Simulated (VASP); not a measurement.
**BAs: relaxation of cell and atoms with PBE**

Crystal: BAs.

```
CELL_PARAMETERS angstrom
0.00000 2.40963 2.40963
2.40963 0.00000 2.40963
2.40963 2.40963 0.00000
ATOMIC_POSITIONS crystal
B 0.75000 0.75000 0.75000
As 0.00000 0.00000 0.00000
```

```
Program                : VASP 6.6.1
Task                   : relaxation of cell and atoms
Functional             : PBE
Potentials or basis    : VASP PAW PBE potentials, release 64 (B, As)
Cutoff                 : 500 eV
k mesh                 : 10 × 10 × 10
Occupations            : gaussian, width 0.01 eV
Spin                   : no spin polarisation
Dipole correction      : no
Further INCAR settings : ALGO = Normal; EDIFF = 1e-07; IBRION = 2; EDIFFG = -0.005; NSW = 80; ISIF = 3
```

```json
{"Relaxed volume": "13.97 Å³/atom", "Relaxed cell": "a = 3.406 Å, b = 3.406 Å, c = 3.406 Å, α = 60.00°, β = 60.00°, γ = 60.00°", "Space group after relaxing (to 0.1 Å)": "F-43m (No. 216)", "Energy gained by relaxing": "0.0 meV/atom", "Ionic steps": "3", "Pressure after relaxing": "0.0 GPa", "Band gap on the k mesh": "1.20 eV (least direct gap 3.25 eV)"}
```

Final structure:
```
B As
1.0
     0.00000    2.40821    2.40821
     2.40821    0.00000    2.40821
     2.40821    2.40821    0.00000
B As
1 1
Direct
  0.75000 0.75000 0.75000
  0.00000 0.00000 0.00000
```

Levels at points of the mesh, in eV from the valence-band top:
```csv
k point,band 1,band 2,band 3,band 4,band 5,band 6,band 7,band 8
"(0.00, 0.00, 0.00)",-15.18,0.00,0.00,0.00,3.25,3.25,3.25,4.38
"(0.50, 0.00, 0.00)",-12.40,-8.61,-1.78,-1.78,2.55,4.75,4.75,8.82
"(0.50, 0.50, 0.00)",-11.12,-8.39,-3.98,-3.98,1.46,1.46,11.13,11.13
```

Wall time 26 s on 1 thread of Intel Xeon 8481C, on a shared host, peak memory 0.17 GiB.

A k mesh can miss the band edges.
